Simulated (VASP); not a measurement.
Input of a VASP 6.6.1 run:

File INCAR:

```
SYSTEM = Co
PREC = Accurate ; ENCUT = 600
EDIFF = 1E-6 ; ISMEAR = -1
SIGMA = 0.1 ; LREAL = .FALSE.
LASPH = .TRUE. ; NELM = 100
ALGO = Normal ; ISIF = 3
LWAVE = .FALSE. ; LCHARG = .FALSE.
GGA = PS ; IBRION = 2
NSW = 80 ; EDIFFG = -0.01
```

KPOINTS

```
regular mesh
0
G
  6 6 6
  0 0 0
```

Contents of POSCAR:

```
Co
1.0
    4.4578576470      0.0000000000      0.0000000000
    0.0000000000      4.4578576470      0.0000000000
    0.0000000000      0.0000000000      4.4578576470
Co
8
Direct
    0.0000000000      0.0000000000      0.0000000000
    0.5000000000      0.5000000000      0.5000000000
    0.2500000000      0.0000000000      0.5000000000
    0.7500000000      0.0000000000      0.5000000000
    0.5000000000      0.2500000000      0.0000000000
    0.5000000000      0.7500000000      0.0000000000
    0.0000000000      0.5000000000      0.2500000000
    0.0000000000      0.5000000000      0.7500000000
```

Potentials or basis: VASP PAW PBE potentials, release 64 (Co).

The run is started by

```bash
$ cat potpaw_PBE.64/Co/POTCAR > POTCAR
$ mpirun -np 1 vasp_std > vasp.out
```

Predict the band gap on the k mesh.

zero (bands 36 and 37 overlap by 0.24 eV).

What does it give for the relaxed cell?

a = 4.329 Å, b = 4.329 Å, c = 4.329 Å, α = 90.00°, β = 90.00°, γ = 90.00°.

What does it give for the relaxed volume?

10.14 Å³/atom.

What does it give for the space group after relaxing (to 0.1 Å)?

Pm-3n (No. 223).

Final structure:
```yaml
crystal:
  lattice:
    - [4.32899, 0.00000, 0.00000]
    - [0.00000, 4.32899, 0.00000]
    - [0.00000, 0.00000, 4.32899]
  atoms:
    - { symbol: Co, position: [0.00000, 0.00000, 0.00000] }
    - { symbol: Co, position: [0.50000, 0.50000, 0.50000] }
    - { symbol: Co, position: [0.25000, 0.00000, 0.50000] }
    - { symbol: Co, position: [0.75000, 0.00000, 0.50000] }
    - { symbol: Co, position: [0.50000, 0.25000, 0.00000] }
    - { symbol: Co, position: [0.50000, 0.75000, 0.00000] }
    - { symbol: Co, position: [0.00000, 0.50000, 0.25000] }
    - { symbol: Co, position: [0.00000, 0.50000, 0.75000] }
```

Caveat: the PAW data sets were made with another functional, which shifts forces and pressure a little; the run has no spin polarisation. Spin polarisation is off, so any magnetic state and its effect on volume and gap are missing.

Cost: the PBEsol cell relaxation behind this (8 atoms in its input) took 3.4 min (wall time) on one MPI rank of Intel Xeon Platinum 8488C (Sapphire Rapids). The host was shared with other jobs.
